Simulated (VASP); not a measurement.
Input of a VASP 6.6.1 run:

Contents of INCAR:

```
SYSTEM = GeW
ALGO = Normal
EDIFF = 1E-8
ENCUT = 600
GGA = PS
IBRION = 6
ISIF = 3
ISMEAR = -1
LASPH = .True.
LCHARG = .False.
LREAL = .False.
LWAVE = .False.
NBANDS = 21
NELM = 100
NFREE = 2
NSW = 1
POTIM = 0.015
PREC = Accurate
SIGMA = 0.05
```

Contents of KPOINTS:

```
k-points
0
Gamma
  7 7 7
  0 0 0
```

File POSCAR:

```
GeW
1.0
    0.0000000000      2.5776100000      2.5776100000
    2.5776100000      0.0000000000      2.5776100000
    2.5776100000      2.5776100000      0.0000000000
Ge W
1 1
Direct
    0.5000000000      0.5000000000      0.5000000000
    0.0000000000      0.0000000000      0.0000000000
```

Potentials or basis: VASP PAW PBE potentials, release 64 (Ge_d, W_sv).

Launch:

```sh
$ cat potpaw_PBE.64/Ge_d/POTCAR potpaw_PBE.64/W_sv/POTCAR > POTCAR
$ mpirun -np 1 vasp_std > vasp.out
```

Problem. Predict the elastic constants C11, C12, C44.

Solution. 314, 87, 5 GPa.

Problem. Estimate the Voigt bulk modulus.

Solution. 163 GPa.

Problem. Predict the highest phonon frequency at Γ.

Solution. 213 cm⁻¹.

Elastic tensor in Voigt notation (GPa, in the Cartesian axes of the cell as first typed):
```
314  87  87   0   0   0
 87 314  87   0   0   0
 87  87 314   0   0   0
  0   0   0   5   0   0
  0   0   0   0   5   0
  0   0   0   0   0   5
```

On the elastic constants: the cell is under a tension of 5.7 GPa (a pressure of −5.7 GPa), the mean of the first three numbers on OUTCAR's first "in kB" line. With IBRION = 6, VASP's tables follow a convention in which the nine constants of the upper-left block (C11, C12, …, C33) lack the cell's pressure, while stability, moduli and sound speeds follow from the slopes of stress against strain, which include it. So 5.7 GPa was taken from those nine, and the others, such as C44, are unchanged. That makes C11 314 GPa in place of 320, and the Voigt bulk modulus 163 GPa in place of 168.

Caveat: the cell is under stress, which shifts elastic constants; the PAW data sets were made with another functional, which shifts forces and pressure a little.

The PBEsol elastic-constant run behind this (2 atoms in its input) took 16 min of wall time on one MPI rank of Intel Xeon Platinum 8259CL (Skylake/Cascade Lake). The host was shared, so the time is rough.
